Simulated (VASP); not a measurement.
# Al (Im-3m) in VASP: notebook, part 2 of 3

VASP 6.6.1. The steps go on from the part before.

## (4) Single point, PBE

This run uses another cell than the first one, of 8.90 Å³/atom, 0.524 times its volume.

The input, INCAR:

```
ALGO     = Normal         # electronic algorithm
EDIFF    = 1E-6           # SCF threshold, eV
ENCUT    = 520            # plane-wave cutoff, eV
GGA      = PE             # functional
ISIF     = 2              # what is computed and relaxed
ISMEAR   = 0              # smearing method
LASPH    = T              # aspherical terms in the spheres
LCHARG   = F              # write CHGCAR
LREAL    = F              # projectors in reciprocal space
LWAVE    = F              # write WAVECAR
NBANDS   = 10             # bands
NELM     = 100            # most SCF steps
PREC     = Accurate       # precision mode
SIGMA    = 0.1            # smearing width, eV
```

The input, KPOINTS:

```
k-points
0
Gamma
  8 8 8
```

The input, POSCAR:

```
Al
1.0
    2.6112521782      0.0000000000      0.0000000000
    0.0000000000      2.6112521782      0.0000000000
    0.0000000000      0.0000000000      2.6112521782
Al
2
Direct
    0.0000000000      0.0000000000      0.0000000000
    0.5000000000      0.5000000000      0.5000000000
```

Potentials or basis: VASP PAW PBE potentials, release 64 (Al).

The run is started by

```
$ cat potpaw_PBE.64/Al/POTCAR > POTCAR
$ mpirun -np 1 vasp_std > vasp.out
```

OUTCAR:

```text
EDIFF = 1E-6
   ENCUT = 520
   GGA = PE
   ISIF = 2
   ISMEAR = 0
   LASPH = T
   LREAL = F
   NELM = 100
   PREC = Accurate

 ion  position               nearest neighbor table
   1  0.000  0.000  0.000-   2 2.26   2 2.26   2 2.26   2 2.26   2 2.26   2 2.26   2 2.26   2 2.26

   2  0.500  0.500  0.500-   1 2.26   1 2.26   1 2.26   1 2.26   1 2.26   1 2.26   1 2.26   1 2.26

  LATTYP: Found a simple cubic cell.
 ALAT       =     2.6112521782

  Lattice vectors:

 A1 = (   2.6112521782,   0.0000000000,   0.0000000000)
 A2 = (   0.0000000000,   2.6112521782,   0.0000000000)
 A3 = (   0.0000000000,   0.0000000000,   2.6112521782)

Analysis of symmetry for initial positions (statically):
=====================================================================
 Subroutine PRICEL returns following result:

  LATTYP: Found a body centered cubic cell.
 ALAT       =     2.6112521782

  Lattice vectors:

 A1 = (   1.3056260891,   1.3056260891,  -1.3056260891)
 A2 = (  -1.3056260891,   1.3056260891,   1.3056260891)
 A3 = (   1.3056260891,  -1.3056260891,   1.3056260891)

   2 primitive cells build up your supercell.

 Routine SETGRP: Setting up the symmetry group for a
 simple cubic supercell.

 Subroutine GETGRP returns: Found 48 space group operations
 (whereof 48 operations were pure point group operations)
 out of a pool of 48 trial point group operations.

The static configuration has the point symmetry O_h .

Analysis of symmetry for dynamics (positions and initial velocities):
=====================================================================
 Subroutine PRICEL returns following result:

  LATTYP: Found a body centered cubic cell.
 ALAT       =     2.6112521782

  Lattice vectors:

 A1 = (   1.3056260891,   1.3056260891,  -1.3056260891)
 A2 = (  -1.3056260891,   1.3056260891,   1.3056260891)
 A3 = (   1.3056260891,  -1.3056260891,   1.3056260891)

   2 primitive cells build up your supercell.

 Routine SETGRP: Setting up the symmetry group for a
 simple cubic supercell.

 Subroutine GETGRP returns: Found 48 space group operations
 (whereof 48 operations were pure point group operations)
 out of a pool of 48 trial point group operations.

The dynamic configuration has the point symmetry O_h .

 Subroutine INISYM returns: Found 48 space group operations
 (whereof 48 operations are pure point group operations),
 and found     2 'primitive' translations

----------------------------------------------------------------------------------------

                                     Primitive cell

  volume of cell :       8.9026

  direct lattice vectors                    reciprocal lattice vectors
     1.305626089  1.305626089 -1.305626089     0.382958034  0.382958034  0.000000000
    -1.305626089  1.305626089  1.305626089     0.000000000  0.382958034  0.382958034
     1.305626089 -1.305626089  1.305626089     0.382958034  0.000000000  0.382958034

  length of vectors
     2.261410722  2.261410722  2.261410722     0.541584445  0.541584445  0.541584445

  position of ions in fractional coordinates (direct lattice)
[... 35 lines left out ...]
  0.125000  0.000000  0.000000      6.000000
  0.250000  0.000000  0.000000      6.000000
  0.375000  0.000000  0.000000      6.000000
  0.500000  0.000000  0.000000      3.000000
  0.125000  0.125000  0.000000     12.000000
[... 16 lines left out ...]
  0.375000  0.375000  0.125000     24.000000
  0.500000  0.375000  0.125000     24.000000
 [... further k-points ...]
   k-points           NKPTS =     35   k-points in BZ     NKDIM =     35   number of bands    NBANDS=     10
   number of dos      NEDOS =    301   number of ions     NIONS =      2
   total plane-waves  NPLWV =   8000
   dimension x,y,z NGX =    20 NGY =   20 NGZ =   20
   dimension x,y,z NGXF=    40 NGYF=   40 NGZF=   40
   ions per type =               2
   NGX,Y,Z   is equivalent  to a cutoff of  12.73, 12.73, 12.73 a.u.
   NGXF,Y,Z  is equivalent  to a cutoff of  25.47, 25.47, 25.47 a.u.
 SYSTEM =  unknown system
   PREC   = accura    normal or accurate (medium, high low for compatibility)
   ISTART =      0    job   : 0-new  1-cont  2-samecut
   ICHARG =      2    charge: 1-file 2-atom 10-const
   ISPIN  =      1    spin polarized calculation?
   LNONCOLLINEAR =      F non collinear calculations
   LSORBIT =      F    spin-orbit coupling
   LASPH  =      T    aspherical Exc in radial PAW
   ENCUT  =  520.0 eV  38.22 Ry    6.18 a.u.   4.86  4.86  4.86*2*pi/ulx,y,z
   NELM   =    100;   NELMIN=  2; NELMDL= -5     # of ELM steps
   EDIFF  = 0.1E-05   stopping-criterion for ELM
   LREAL  =      F    real-space projection
   EDIFFG = 0.1E-04   stopping-criterion for IOM
   NSW    =      0    number of steps for IOM
   IBRION =     -1    ionic relax: 0-MD 1-quasi-New 2-CG
   NFREE  =      0    steps in history (QN), initial steepest desc. (CG)
   ISIF   =      2    stress and relaxation
   ISYM   =      2    0-nonsym 1-usesym 2-fastsym
   POTIM  = 0.5000    time-step for ionic-motion
   TEBEG  =    0.0;   TEEND  =   0.0 temperature during run
   PSTRESS=    0.0 pullay stress
   NELECT =       6.0000    total number of electrons
   NUPDOWN=      -1.0000    fix difference up-down
   EMIN   =  10.00;   EMAX   =-10.00  energy-range for DOS
   EFERMI =   0.00;   METHOD = LEGACY
   ISMEAR =     0;   SIGMA  =   0.10  broadening in eV -4-tet -1-fermi 0-gaus
   EFERMI_NEDOS =   21; number of points for ismear=-14 and -15
   IALGO  =     38    algorithm
   IMIX   =      4    mixing-type and parameters
     AMIX     =   0.40;   BMIX     =  1.00
     AMIX_MAG =   1.60;   BMIX_MAG =  1.00
  volume/ion in A,a.u.               =       8.90        60.08
  Fermi-wavevector in a.u.,A,eV,Ry     =   1.139226  2.152824 17.658119  1.297835
  Thomas-Fermi vector in A             =   2.275929
   LORBIT       =      0    0 simple, 1 ext, 2 COOP (PROOUT), +10 PAW based schemes
   GGA     = PE    functional components
   LHFCALC =     F    Hartree Fock is set to
   AEXX    =    0.0000 exact exchange contribution
   IVDW    =     0    specifies the selected vdW correction
   LEPSILON=     F    determine dielectric tensor
   LRPA    =     F    only Hartree local field effects (RPA)
 non-spin polarized calculation
 Gauss-broadening in eV      SIGMA  =   0.10
  energy-cutoff  :      520.00
  volume of cell :       17.81
 maximum number of plane-waves:       500
 NGX is ok and might be reduce to    20
   NGX =  9   NGY =  9   NGZ =  9

 number of electron       6.0000000 magnetization

 Free energy of the ion-electron system (eV)
  ---------------------------------------------------
  ext. energy  EPLUGINS =         0.00000000
  ---------------------------------------------------
  free energy    TOTEN  =        -2.31588466 eV

  energy without entropy =       -2.30912608  energy(sigma->0) =       -2.31250537

 E-fermi :  16.3680     XC(G=0): -12.6833

 val. band max:       16.3387791227   @ k =   0.5000   0.2500   0.2500
 cond. band min:      16.4080523375   @ k =   0.5000   0.2500   0.0000
 fundamental gap:      0.0692732148
 Fermi energy:        16.3679608727

 k-point     1 :       0.0000    0.0000    0.0000
  band No.  band energies     occupation
      1       0.1668      2.00000
      2      17.7675      0.00000
      3      17.7675      0.00000
      4      19.9004      0.00000
      5      19.9004      0.00000
      6      19.9004      0.00000
      7      32.0955      0.00000
      8      33.9396      0.00000
      9      33.9396      0.00000
     10      33.9396      0.00000
[... 287 lines left out ...]
 k-point    24 :       0.5000    0.3750    0.1250
  band No.  band energies     occupation
      1       8.3803      2.00000
      2       8.3803      2.00000
      3      13.5550      2.00000
      4      13.5550      2.00000
      5      22.8321      0.00000
      6      22.8321      0.00000
      7      29.5675      0.00000
      8      29.5675      0.00000
      9      33.3357      0.00000
     10      33.3357      0.00000

 [... further k-points ...]

------------------------ aborting loop because EDIFF is reached ----------------------------------------

  FORCE on cell =-STRESS in cart. coord.  units (eV):
  Direction    XX          YY          ZZ          XY          YZ          ZX
  --------------------------------------------------------------------------------------
  -------------------------------------------------------------------------------------
  Total       18.9762086     18.9762086     18.9762086      0.0000000      0.0000000      0.0000000
  in kB     1707.5506012   1707.5506012   1707.5506012      0.0000000      0.0000000      0.0000000
  external PRESSURE =    1707.5506012 kB  Pullay stress =       0.0000000 kB

 VOLUME and BASIS-vectors are now :
 -----------------------------------------------------------------------------
  energy-cutoff  :      520.00
  volume of cell :       17.81
      direct lattice vectors                 reciprocal lattice vectors
     2.611252178  0.000000000  0.000000000     0.382958034  0.000000000  0.000000000
     0.000000000  2.611252178  0.000000000     0.000000000  0.382958034  0.000000000
     0.000000000  0.000000000  2.611252178     0.000000000  0.000000000  0.382958034

 POSITION                                       TOTAL-FORCE (eV/Angst)
 -----------------------------------------------------------------------------------
      0.00000      0.00000      0.00000        -0.000000     -0.000000     -0.000000
      1.30563      1.30563      1.30563         0.000000      0.000000      0.000000
 -----------------------------------------------------------------------------------
    total drift:                               -0.000000     -0.000000     -0.000000

  FREE ENERGIE OF THE ION-ELECTRON SYSTEM (eV)
  ---------------------------------------------------
  free  energy   TOTEN  =        -2.3158846627 eV

  energy  without entropy=       -2.3091260831  energy(sigma->0) =       -2.31250537
```

Wall time 3.5 s (1 thread of Intel Xeon 6975P-C (Granite Rapids), shared host); peak memory 0.11 GiB.

Results:

```
Free energy            : -2.3159 eV
Pressure               : 170.8 GPa
Band gap on the k mesh : zero (band 3 reaches 23.22 eV, above the bottom of band 4 at 11.39 eV)
```

## (5) Single point, PBE

This run uses another cell than the first one, of 16.91 Å³/atom, 0.996 times its volume.

The input, INCAR:

```
ALGO = Normal
EDIFF = 1E-7
ENCUT = 520
GGA = PE
ISIF = 2
ISMEAR = 0
LASPH = T
LCHARG = T
LELF = T
LREAL = F
LVHAR = T
LWAVE = F
NBANDS = 10
NELM = 100
PREC = Accurate
SIGMA = 0.1
```

The input, KPOINTS:

```
k-points
0
Gamma
  14 14 14
```

The input, POSCAR:

```
Al
1.0
    3.2341004139      0.0000000000      0.0000000000
    0.0000000000      3.2341004139      0.0000000000
    0.0000000000      0.0000000000      3.2341004139
Al
2
Direct
    0.0000000000      0.0000000000      0.0000000000
    0.5000000000      0.5000000000      0.5000000000
```

The run is started by

```
$ cat potpaw_PBE.64/Al/POTCAR > POTCAR
$ mpirun -np 1 vasp_std > vasp.out
```

It took 11 s on 1 thread of Intel Xeon 6975P-C (Granite Rapids), shared host; peak memory 0.14 GiB.

The run converged. Its results:

```
Free energy            : -7.3089 eV
Pressure               : 0.0 GPa
Band gap on the k mesh : zero (band 3 reaches 12.69 eV, above the bottom of band 4 at 3.91 eV)
```

Levels at points of the mesh, in eV from the Fermi level:
```csv
k point,band 1,band 2,band 3,band 4,band 5,band 6
"(0.00, 0.00, 0.00)",-10.99,1.80,1.80,1.80,3.00,3.00
"(0.50, 0.00, 0.00)",-7.49,-7.49,4.91,4.91,4.91,4.91
"(0.50, 0.50, 0.00)",-4.25,-4.25,-3.86,-3.86,7.95,7.95
"(0.50, 0.50, 0.50)",-0.96,-0.96,-0.96,-0.96,-0.96,-0.96
```

(Continued in part 3 of 3.)
